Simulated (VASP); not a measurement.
# Be3Se4 (P6/mmm) in VASP: single point with PBE

Aim: the single point of Be3Se4 with PBE.

Program: VASP 6.6.1. These are calculated values, not measurements. Logs are shortened: lines on timing, memory, paths and dates and some standing lists are left out, and cuts for length are marked.

## 1. The cell of the first run

Symmetry: P6/mmm, No. 191, hexagonal system. Conventional cell: a = 7.286 Å, b = 7.286 Å, c = 5.347 Å, α = 90.00°, β = 90.00°, γ = 120.00°. Within 2.8 Å of Be (site symmetry mmm) lie 2 Se at 2.10 Å. Se (site symmetry -6m2) has 3 Be at 2.10 Å and 2 Se at 2.67 Å within 2.8 Å. Se (site symmetry -6m2) has 2 Se at 2.67 Å and 6 Be at 3.40 Å within 3.5 Å.

The cell was generated, and may not be a known phase.

## 2. Single point, PBE

INCAR reads:

```
SYSTEM = Be3Se4
  PREC = Accurate
  ENCUT = 600
  EDIFF = 1E-6
  ISMEAR = 0
  SIGMA = 0.2
  LREAL = .False.
  LASPH = .True.
  NELM = 120
  ALGO = Normal
  ISIF = 2
  LWAVE = .False.
  LCHARG = .False.
  GGA = PE
  NBANDS = 24
  GGA_COMPAT = .False.
```

KPOINTS reads:

```
regular mesh
0
Gamma
  3 3 4
  0 0 0
```

POSCAR reads:

```
Be3Se4
1.0
    7.2863116515     -0.0000000034      0.0000000000
   -3.6431558228      6.3101309919      0.0000000000
    0.0000000000      0.0000000000      5.3474491271
Be Se
3 4
Direct
    0.5000000000      0.0000000000      0.0000000000
    0.0000000000      0.5000000000      0.0000000000
    0.5000000000      0.5000000000      0.0000000000
    0.3333333333      0.6666666667      0.0000000000
    0.6666666667      0.3333333333      0.0000000000
    0.3333333333      0.6666666667      0.5000000000
    0.6666666667      0.3333333333      0.5000000000
```

Potentials or basis: VASP PAW PBE potentials, release 64 (Be, Se).

Launch:

```bash
$ cat potpaw_PBE.64/Be/POTCAR potpaw_PBE.64/Se/POTCAR > POTCAR
$ mpirun -np 1 vasp_std > vasp.out
```

OUTCAR:

```text
SYSTEM = Be3Se4
   PREC = Accurate
   ENCUT = 600
   EDIFF = 1E-6
   ISMEAR = 0
   LREAL = .False.
   LASPH = .True.
   NELM = 120
   ISIF = 2
   GGA = PE

 ion  position               nearest neighbor table
   1  0.500  0.000  0.000-   4 2.10   5 2.10
   2  0.000  0.500  0.000-   4 2.10   5 2.10
   3  0.500  0.500  0.000-   4 2.10   5 2.10
   4  0.333  0.667  0.000-   2 2.10   1 2.10   3 2.10   6 2.67   6 2.67
   5  0.667  0.333  0.000-   2 2.10   1 2.10   3 2.10   7 2.67   7 2.67
   6  0.333  0.667  0.500-   4 2.67   4 2.67
   7  0.667  0.333  0.500-   5 2.67   5 2.67

  LATTYP: Found a hexagonal cell.
 ALAT       =     7.2863116515
 C/A-ratio  =     0.7339034319

  Lattice vectors:

 A1 = (   7.2863116515,  -0.0000000034,   0.0000000000)
 A2 = (  -3.6431558228,   6.3101309919,   0.0000000000)
 A3 = (   0.0000000000,   0.0000000000,   5.3474491271)

Analysis of symmetry for initial positions (statically):
=====================================================================
 Subroutine PRICEL returns:
 Original cell was already a primitive cell.

 Routine SETGRP: Setting up the symmetry group for a
 hexagonal supercell.

 Subroutine GETGRP returns: Found 24 space group operations
 (whereof 24 operations were pure point group operations)
 out of a pool of 24 trial point group operations.

The static configuration has the point symmetry D_6h.

Analysis of symmetry for dynamics (positions and initial velocities):
=====================================================================
 Subroutine PRICEL returns:
 Original cell was already a primitive cell.

 Routine SETGRP: Setting up the symmetry group for a
 hexagonal supercell.

 Subroutine GETGRP returns: Found 24 space group operations
 (whereof 24 operations were pure point group operations)
 out of a pool of 24 trial point group operations.

The dynamic configuration has the point symmetry D_6h.

 Subroutine INISYM returns: Found 24 space group operations
 (whereof 24 operations are pure point group operations),
 and found     1 'primitive' translations

----------------------------------------------------------------------------------------

                                     Primitive cell

  volume of cell :     245.8628

  direct lattice vectors                    reciprocal lattice vectors
     7.286311652 -0.000000003  0.000000000     0.137243649  0.079237658  0.000000000
    -3.643155823  6.310130992  0.000000000     0.000000000  0.158475316  0.000000000
     0.000000000  0.000000000  5.347449127     0.000000000  0.000000000  0.187005052

  length of vectors
     7.286311652  7.286311652  5.347449127     0.158475316  0.158475316  0.187005052

  position of ions in fractional coordinates (direct lattice)
     0.500000000  1.000000000  0.000000000
     0.000000000  0.500000000  0.000000000
     0.500000000  0.500000000  0.000000000
     0.333333333  0.666666667  0.000000000
     0.666666667  0.333333333  0.000000000
     0.333333333  0.666666667  0.500000000
     0.666666667  0.333333333  0.500000000

  ion indices of the primitive-cell ions
   primitive index   ion index
                 1           1
                 2           2
                 3           3
                 4           4
                 5           5
                 6           6
                 7           7

----------------------------------------------------------------------------------------

 KPOINTS: regular mesh

Automatic generation of k-mesh.
 Grid dimensions read from file:
 generate k-points for:    3    3    4

 Generating k-lattice:

  Cartesian coordinates                     Fractional coordinates (reciprocal lattice)
     0.045747883  0.026412553  0.000000000     0.333333333  0.000000000  0.000000000
     0.000000000  0.052825105  0.000000000    -0.000000000  0.333333333  0.000000000
     0.000000000  0.000000000  0.046751263     0.000000000  0.000000000  0.250000000

  Length of vectors
     0.052825105  0.052825105  0.046751263

  Shift w.r.t. Gamma in fractional coordinates (k-lattice)
     0.000000000  0.000000000  0.000000000

 Subroutine IBZKPT returns following result:
 ===========================================

 Found      9 irreducible k-points:

 Following reciprocal coordinates:
            Coordinates               Weight
  0.000000  0.000000  0.000000      1.000000
  0.333333 -0.000000  0.000000      6.000000
  0.333333  0.333333  0.000000      2.000000
  0.000000  0.000000  0.250000      2.000000
  0.333333 -0.000000  0.250000     12.000000
  0.333333  0.333333  0.250000      4.000000
  0.000000  0.000000  0.500000      1.000000
  0.333333 -0.000000  0.500000      6.000000
  0.333333  0.333333  0.500000      2.000000
   k-points           NKPTS =      9   k-points in BZ     NKDIM =      9   number of bands    NBANDS=     24
   number of dos      NEDOS =    301   number of ions     NIONS =      7
   total plane-waves  NPLWV = 172800
   dimension x,y,z NGX =    60 NGY =   60 NGZ =   48
   dimension x,y,z NGXF=   120 NGYF=  120 NGZF=   96
   ions per type =               3   4
   NGX,Y,Z   is equivalent  to a cutoff of  13.69, 13.69, 14.92 a.u.
   NGXF,Y,Z  is equivalent  to a cutoff of  27.38, 27.38, 29.85 a.u.
 SYSTEM =  Be3Se4
   PREC   = accura    normal or accurate (medium, high low for compatibility)
   ISTART =      0    job   : 0-new  1-cont  2-samecut
   ICHARG =      2    charge: 1-file 2-atom 10-const
   ISPIN  =      1    spin polarized calculation?
   LNONCOLLINEAR =      F non collinear calculations
   LSORBIT =      F    spin-orbit coupling
   LASPH  =      T    aspherical Exc in radial PAW
   ENCUT  =  600.0 eV  44.10 Ry    6.64 a.u.  14.55 14.55 10.68*2*pi/ulx,y,z
   NELM   =    120;   NELMIN=  2; NELMDL= -5     # of ELM steps
   EDIFF  = 0.1E-05   stopping-criterion for ELM
   LREAL  =      F    real-space projection
   EDIFFG = 0.1E-04   stopping-criterion for IOM
   NSW    =      0    number of steps for IOM
   IBRION =     -1    ionic relax: 0-MD 1-quasi-New 2-CG
   NFREE  =      0    steps in history (QN), initial steepest desc. (CG)
   ISIF   =      2    stress and relaxation
   ISYM   =      2    0-nonsym 1-usesym 2-fastsym
   POTIM  = 0.5000    time-step for ionic-motion
   TEBEG  =    0.0;   TEEND  =   0.0 temperature during run
   PSTRESS=    0.0 pullay stress
   NELECT =      30.0000    total number of electrons
   NUPDOWN=      -1.0000    fix difference up-down
   EMIN   =  10.00;   EMAX   =-10.00  energy-range for DOS
   EFERMI =   0.00;   METHOD = LEGACY
   ISMEAR =     0;   SIGMA  =   0.20  broadening in eV -4-tet -1-fermi 0-gaus
   EFERMI_NEDOS =   21; number of points for ismear=-14 and -15
   IALGO  =     38    algorithm
   IMIX   =      4    mixing-type and parameters
     AMIX     =   0.40;   BMIX     =  1.00
     AMIX_MAG =   1.60;   BMIX_MAG =  1.00
  volume/ion in A,a.u.               =      35.12       237.02
  Fermi-wavevector in a.u.,A,eV,Ry     =   0.811991  1.534440  8.970712  0.659329
  Thomas-Fermi vector in A             =   1.921451
   LORBIT       =      0    0 simple, 1 ext, 2 COOP (PROOUT), +10 PAW based schemes
   GGA     = PE    functional components
   LHFCALC =     F    Hartree Fock is set to
   AEXX    =    0.0000 exact exchange contribution
   IVDW    =     0    specifies the selected vdW correction
   LEPSILON=     F    determine dielectric tensor
   LRPA    =     F    only Hartree local field effects (RPA)
 non-spin polarized calculation
 Gauss-broadening in eV      SIGMA  =   0.20
  energy-cutoff  :      600.00
  volume of cell :      245.86
 maximum number of plane-waves:      8283
 NGX is ok and might be reduce to    60

 number of electron      29.9999999 magnetization

 Free energy of the ion-electron system (eV)
  ---------------------------------------------------
  ext. energy  EPLUGINS =         0.00000000
  ---------------------------------------------------
  free energy    TOTEN  =       -19.88303447 eV

  energy without entropy =      -19.78751109  energy(sigma->0) =      -19.83527278

 E-fermi :   0.6343     XC(G=0):  -6.3987

 val. band max:        0.5985498556   @ k =   0.3333  -0.0000   0.0000
 cond. band min:       0.6683691624   @ k =   0.3333   0.3333   0.5000
 fundamental gap:      0.0698193068
 Fermi energy:         0.6343034959

 k-point     1 :       0.0000    0.0000    0.0000
  band No.  band energies     occupation
      1     -15.2345      2.00000
      2     -15.1383      2.00000
      3     -10.6565      2.00000
      4     -10.5175      2.00000
      5      -6.2668      2.00000
      6      -6.2668      2.00000
[... 16 lines left out ...]
     23       3.9575      0.00000
     24       4.5117      0.00000

 k-point     2 :       0.3333   -0.0000    0.0000
  band No.  band energies     occupation
      1     -15.2142      2.00000
      2     -15.1587      2.00000
      3     -10.6283      2.00000
      4     -10.5482      2.00000
      5      -6.3541      2.00000
      6      -6.2261      2.00000
[... 16 lines left out ...]
     23       4.4869      0.00000
     24       4.6022      0.00000

 k-point     3 :       0.3333    0.3333    0.0000
  band No.  band energies     occupation
      1     -15.1865      2.00000
      2     -15.1865      2.00000
      3     -10.5888      2.00000
      4     -10.5888      2.00000
      5      -6.4403      2.00000
      6      -5.9842      2.00000
[... 16 lines left out ...]
     23       4.4441      0.00000
     24       4.4894      0.00000
[... 109 lines left out ...]
 k-point     8 :       0.3333   -0.0000    0.5000
  band No.  band energies     occupation
      1     -14.9749      2.00000
      2     -14.9318      2.00000
      3     -11.6891      2.00000
      4     -11.5598      2.00000
      5      -6.2077      2.00000
      6      -6.0919      2.00000
[... 16 lines left out ...]
     23       3.6748      0.00000
     24       3.7736      0.00000

 k-point     9 :       0.3333    0.3333    0.5000
  band No.  band energies     occupation
      1     -14.9534      2.00000
      2     -14.9534      2.00000
      3     -11.6253      2.00000
      4     -11.6253      2.00000
      5      -6.2926      2.00000
      6      -5.8656      2.00000
[... 16 lines left out ...]
     23       3.8763      0.00000
     24       3.8763      0.00000

------------------------ aborting loop because EDIFF is reached ----------------------------------------

  FORCE on cell =-STRESS in cart. coord.  units (eV):
  Direction    XX          YY          ZZ          XY          YZ          ZX
  --------------------------------------------------------------------------------------
  -------------------------------------------------------------------------------------
  Total        0.5038054      0.5038054     -0.0629030      0.0000000      0.0000000      0.0000000
  in kB        3.2830739      3.2830739     -0.4099104      0.0000000      0.0000000      0.0000000
  external PRESSURE =       2.0520791 kB  Pullay stress =       0.0000000 kB

 VOLUME and BASIS-vectors are now :
 -----------------------------------------------------------------------------
  energy-cutoff  :      600.00
  volume of cell :      245.86
      direct lattice vectors                 reciprocal lattice vectors
     7.286311652 -0.000000003  0.000000000     0.137243649  0.079237658  0.000000000
    -3.643155823  6.310130992  0.000000000     0.000000000  0.158475316  0.000000000
     0.000000000  0.000000000  5.347449127     0.000000000  0.000000000  0.187005052

 POSITION                                       TOTAL-FORCE (eV/Angst)
 -----------------------------------------------------------------------------------
      3.64316     -0.00000      0.00000         0.000000      0.000000      0.000000
     -1.82158      3.15507      0.00000         0.000000      0.000000      0.000000
      1.82158      3.15507      0.00000         0.000000      0.000000      0.000000
      0.00000      4.20675      0.00000         0.000000     -0.000000     -0.000000
      3.64316      2.10338      0.00000         0.000000      0.000000      0.000000
      0.00000      4.20675      2.67372         0.000000     -0.000000      0.000000
      3.64316      2.10338      2.67372        -0.000000      0.000000      0.000000
 -----------------------------------------------------------------------------------
    total drift:                                0.000000      0.000000     -0.000000

  FREE ENERGIE OF THE ION-ELECTRON SYSTEM (eV)
  ---------------------------------------------------
  free  energy   TOTEN  =       -19.8830344682 eV

  energy  without entropy=      -19.7875110860  energy(sigma->0) =      -19.83527278
```

Wall time 2.5 min (1 thread of Intel Xeon 8481C, shared host); peak memory 0.43 GiB.

What came out:

```
Free energy            : -19.8830 eV
Pressure               : 0.2 GPa
Band gap on the k mesh : zero (bands 15 and 16 overlap by 1.02 eV)
```

Stress tensor (GPa, compression positive):
```
 0.33  0.00  0.00
 0.00  0.33  0.00
 0.00  0.00 -0.04
```

The gap in the log of VASP goes by the Fermi energy; the results here count the filled bands.